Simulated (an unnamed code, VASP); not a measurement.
# One calculation of Ge, two programs

Contents of INCAR:

```
SYSTEM = Ge
PREC = Accurate
ENCUT = 500
EDIFF = 1E-6
ISMEAR = 0
SIGMA = 0.1
LREAL = .FALSE.
LASPH = .TRUE.
NELM = 120
ALGO = Normal
ISIF = 2
LWAVE = .FALSE.
LCHARG = .FALSE.
GGA = CA
NBANDS = 21
GGA_COMPAT = .FALSE.
```

Contents of KPOINTS:

```
Automatic mesh
0
G
  6 6 6
  0 0 0
```

File POSCAR:

```
Ge
1.0
    0.0000000000      2.8400000000      2.8400000000
    2.8400000000      0.0000000000      2.8400000000
    2.8400000000      2.8400000000      0.0000000000
Ge
2
Direct
    0.0000000000      0.0000000000      0.0000000000
    0.2500000000      0.2500000000      0.2500000000
```

Input for the unnamed code:

```yaml
crystal:
  lattice:
    - [0.0, 2.84, 2.84]
    - [2.84, 0.0, 2.84]
    - [2.84, 2.84, 0.0]
  atoms:
    - { symbol: Ge, position: [0.0, 0.0, 0.0] }
    - { symbol: Ge, position: [0.25, 0.25, 0.25] }
basis:
  ecutwfc: 420
kpoints:
  mp_grid: { grid: [6, 6, 6] }
hamiltonian:
  xc: lda
  pseudopotentials: { kind: paw, paw: { folder: soft_1 } }
scf:
  occupations: { method: gaussian, width: 0.1 }
output:
  forces: true
  stress: true
  eigenvalues: true
```

Alike in both runs: task single point; functional LDA; k mesh 6 × 6 × 6; occupations gaussian, width 0.1 eV; no spin polarisation.

|  | VASP | unnamed code |
| --- | --- | --- |
| version | VASP 6.6.1 | unnamed code |
| potentials or method | VASP PAW LDA potentials, release 64 (Ge_d), cutoff 500 eV | scalar-relativistic, plane waves, PAW |
| valence electrons in the cell | 28 | 28 |

```csv
,VASP,unnamed code,unnamed code less VASP
gap on the k mesh at the Fermi level (eV),none,none,-
pressure (GPa),-1.8,-1.9,-0.13
```

LDA's correlation is that of Perdew and Zunger in VASP and of Perdew and Wang (1992) in the unnamed code. A gap of «none» marks a metal or a gap that the smearing closes.

Run times:

- unnamed code: 0.38 s of wall time on 4 threads of an Intel Xeon 6975P-C (Granite Rapids), started by `dft run input.yaml --threads 4 --pin off --max-ram 10240MiB --backend cpu --events-out ev --progress --plain --runs-dir out`.

Each time is that of a single run on a shared host, so it is rough. A run may also have computed things that aren't shown. The unnamed code was a development build. These times show the scale of the cost.
